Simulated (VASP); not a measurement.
# TaNiN2 in VASP: notebook, part 2 of 3

VASP 6.6.1. Earlier steps stand in the parts before.

### 3 Relaxation of cell and atoms, PBE

This run uses another cell than the first one, of 11.74 Å³/atom.

Input file INCAR:

```
  ALGO = Normal
  EDIFF = 1E-6
  EDIFFG = -0.01
  ENCUT = 600
  GGA = PE
  IBRION = 2
  ISIF = 3
  ISMEAR = 1
  LASPH = True
  LCHARG = False
  LREAL = False
  LWAVE = False
  NELM = 100
  NSW = 60
  PREC = Accurate
  SIGMA = 0.0145
```

Input file KPOINTS:

```
k-points
0
Gamma
  7 7 7
```

Input file POSCAR:

```
TaNiN2
1.0
    3.0811117000      0.0000000000      0.0000000000
   -1.5405563500      2.6683251200      0.0000000000
    0.0000000000     -1.7788807500      5.7109336900
Ta Ni N
1 1 2
Direct
    0.5000000000      0.0000000000      0.5000000000
    0.0000000000      0.0000000000      0.0000000000
    0.1190000000      0.2380000000      0.3570000000
    0.8810000000      0.7620000000      0.6430000000
```

Potentials or basis: VASP PAW PBE potentials, release 64 (Ta_pv, Ni, N).

Run with:

```sh
$ cat potpaw_PBE.64/Ta_pv/POTCAR potpaw_PBE.64/Ni/POTCAR potpaw_PBE.64/N/POTCAR > POTCAR
$ mpirun -np 1 vasp_std > vasp.out
```

OUTCAR:

```text
EDIFF = 1E-6
   EDIFFG = -0.01
   ENCUT = 600
   GGA = PE
   IBRION = 2
   ISIF = 3
   ISMEAR = 1
   LASPH = True
   LREAL = False
   NELM = 100
   NSW = 60
   PREC = Accurate

 ion  position               nearest neighbor table
   1  0.500  0.000  0.500-   3 1.96   4 1.96   4 1.96   3 1.96   3 1.96   4 1.96
   2  0.000  0.000  0.000-   3 2.04   4 2.04
   3  0.119  0.238  0.357-   1 1.96   1 1.96   1 1.96   2 2.04
   4  0.881  0.762  0.643-   1 1.96   1 1.96   1 1.96   2 2.04

  LATTYP: Found a trigonal (rhomboedric) cell.
 ALAT       =     5.9815707608
 COS(alpha) =     0.8673352547

  Lattice vectors:

 A1 = (  -1.5405563500,   0.8894443700,   5.7109336900)
 A2 = (   0.0000000000,  -1.7788807500,   5.7109336900)
 A3 = (   1.5405553500,   0.8894443700,   5.7109336900)

Analysis of symmetry for initial positions (statically):
=====================================================================
 Subroutine PRICEL returns:
 Original cell was already a primitive cell.

 Routine SETGRP: Setting up the symmetry group for a
 trigonal (rhombohedral) supercell.

 Subroutine GETGRP returns: Found 12 space group operations
 (whereof 12 operations were pure point group operations)
 out of a pool of 12 trial point group operations.

The static configuration has the point symmetry D_3d.

Analysis of symmetry for dynamics (positions and initial velocities):
=====================================================================
 Subroutine PRICEL returns:
 Original cell was already a primitive cell.
[... 201 lines left out ...]

 E-fermi :   2.7630     XC(G=0): -10.0331

 val. band max:        2.7615359882   @ k =   0.4286   0.0000   0.2857
 cond. band min:       2.7710445559   @ k =   0.2857   0.1429   0.2857
 fundamental gap:      0.0095085677
 Fermi energy:         2.7630189812

 k-point     1 :       0.0000    0.0000    0.0000
  band No.  band energies     occupation
      1     -33.4765      2.00000
      2     -33.3635      2.00000
      3     -33.3634      2.00000
      4     -11.7444      2.00000
      5     -10.3244      2.00000
      6      -3.4033      2.00000
[... 588 lines left out ...]
  FREE ENERGIE OF THE ION-ELECTRON SYSTEM (eV)
  ---------------------------------------------------
  free  energy   TOTEN  =       -35.3237956665 eV

  energy  without entropy=      -35.3236430342  energy(sigma->0) =      -35.32374479

[... ionic steps 4 to 11 ...]

--------------------------------------- Ionic step       12  -------------------------------------------

 number of electron      31.0000004 magnetization

------------------------ aborting loop because EDIFF is reached ----------------------------------------
[... 71 lines left out ...]
--------------------------------------- Ionic step       14  -------------------------------------------

 number of electron      31.0000004 magnetization

 Free energy of the ion-electron system (eV)
  ---------------------------------------------------
  ext. energy  EPLUGINS =         0.00000000
  ---------------------------------------------------
  free energy    TOTEN  =       -35.67025987 eV

  energy without entropy =      -35.67004725  energy(sigma->0) =      -35.67018899

 E-fermi :   5.3733     XC(G=0): -11.6112

 val. band max:        5.3724902919   @ k =   0.4286   0.0000   0.0000
 cond. band min:       5.3776741131   @ k =   0.1429   0.2857   0.0000
 fundamental gap:      0.0051838212
 Fermi energy:         5.3733318163

 k-point     1 :       0.0000    0.0000    0.0000
  band No.  band energies     occupation
      1     -29.9762      2.00000
      2     -29.6500      2.00000
      3     -29.6499      2.00000
      4     -10.9031      2.00000
      5      -8.2107      2.00000
      6      -2.1768      2.00000
[... 550 lines left out ...]
  FREE ENERGIE OF THE ION-ELECTRON SYSTEM (eV)
  ---------------------------------------------------
  free  energy   TOTEN  =       -35.6702598659 eV

  energy  without entropy=      -35.6700472456  energy(sigma->0) =      -35.67018899

 reached required accuracy - stopping structural energy minimisation
```

OSZICAR:

```text
N       E                     dE             d eps       ncg     rms          rms(c)
DAV:   1     0.291751155563E+03    0.29175E+03   -0.17408E+04  1688   0.200E+03
DAV:   2    -0.984476511824E+01   -0.30160E+03   -0.28812E+03  1813   0.470E+02
DAV:   3    -0.420579167030E+02   -0.32213E+02   -0.30793E+02  2059   0.149E+02
DAV:   4    -0.434152727300E+02   -0.13574E+01   -0.13307E+01  1952   0.298E+01
[... 156 lines left out ...]
DAV:   2    -0.356704768429E+02   -0.13595E-03   -0.20482E-03  2458   0.658E-01    0.140E-01
DAV:   3    -0.356702666506E+02    0.21019E-03   -0.11208E-03  2462   0.516E-01    0.270E-02
DAV:   4    -0.356702612545E+02    0.53961E-05   -0.52976E-05  1872   0.611E-02    0.989E-03
DAV:   5    -0.356702600949E+02    0.11596E-05   -0.28210E-06  1265   0.264E-02    0.401E-03
DAV:   6    -0.356702598659E+02    0.22905E-06   -0.11355E-06  1001   0.969E-03
  14 F= -.35670260E+02 E0= -.35670189E+02  d E =-.252872E-04
```

CONTCAR:

```text
TaNiN2
   1.00000000000000
     3.1241596244946064   -0.0000000042068728   -0.0000000035042251
    -1.5620803228763454    2.7056058357827482    0.0000000259997820
    -0.0000000041936611   -1.8037344689947987    5.8323617260377665
  Ta              Ni              N
     1     1     2
Direct
     0.5000000000000000    0.0000000000000000    0.5000000000000000
     0.0000000000000000    0.0000000000000000    0.0000000000000000
     0.1049596511372334    0.2099193010450235    0.3148789600747323
     0.8950403488627665    0.7900806989549763    0.6851210399252677

  0.00000000E+00  0.00000000E+00  0.00000000E+00
  0.00000000E+00  0.00000000E+00  0.00000000E+00
  0.00000000E+00  0.00000000E+00  0.00000000E+00
  0.00000000E+00  0.00000000E+00  0.00000000E+00
```

Run time: 13 min. Hardware: 1 thread of AMD EPYC 7R43 (Zen 3), shared host; peak memory 0.2 GiB.

What came out:

```yaml
Free_energy: -35.6703 eV
Relaxed_volume: 12.32 Å³/atom
Relaxed_cell: a = 3.124 Å, b = 3.124 Å, c = 6.105 Å, α = 104.83°, β = 90.00°, γ = 120.00°
Space_group_after_relaxing_to_0.1_Å: R-3m (No. 166)
Energy_gained_by_relaxing: 519.3 meV/atom
Ionic_steps: 14
Pressure_after_relaxing: 0.0 GPa
Band_gap_on_the_k_mesh: zero (an odd number of electrons rules out a gap without spin polarisation)
```

The path:
```csv
step,energy change (eV),largest force (eV/Å),pressure (GPa),volume (Å³)
1,0.0000,7.7623,37.14,46.95
2,1.4639,3.8733,-30.60,67.72
3,-1.7309,1.2182,-13.16,54.12
4,-1.7454,1.5876,-10.77,53.54
5,-1.7462,1.7405,-9.87,53.31
6,-2.0020,0.2912,3.09,49.10
7,-2.0130,0.1394,0.53,49.75
8,-2.0736,0.1038,0.31,49.40
9,-2.0770,0.0907,0.28,49.29
10,-2.0770,0.0905,0.22,49.28
11,-2.0772,0.0510,-0.40,49.38
12,-2.0773,0.0085,-0.15,49.34
13,-2.0773,0.0061,0.10,49.27
14,-2.0773,0.0002,0.02,49.30
```

Final structure:
```xyz
4
Lattice="3.1242 0.0000 0.0000 -1.5621 2.7056 0.0000 0.0000 -1.8037 5.8324" Properties=species:S:1:pos:R:3 pbc="T T T"
Ta    1.5621   -0.9019    2.9162
Ni    0.0000    0.0000    0.0000
N     0.0000    0.0000    1.8365
N     1.5621    0.9019    3.9959
```

Levels at points of the mesh, in eV from the Fermi level:
```tsv
k point	band 14	band 15	band 16	band 17	band 18	band 19
(0.00, 0.00, 0.00)	-0.92	-0.84	-0.84	1.40	1.40	1.79
```

Caveat: spin-orbit coupling is left out, which moves the levels of the heavy elements; the run has no spin polarisation.

[end of part 2 of 3]
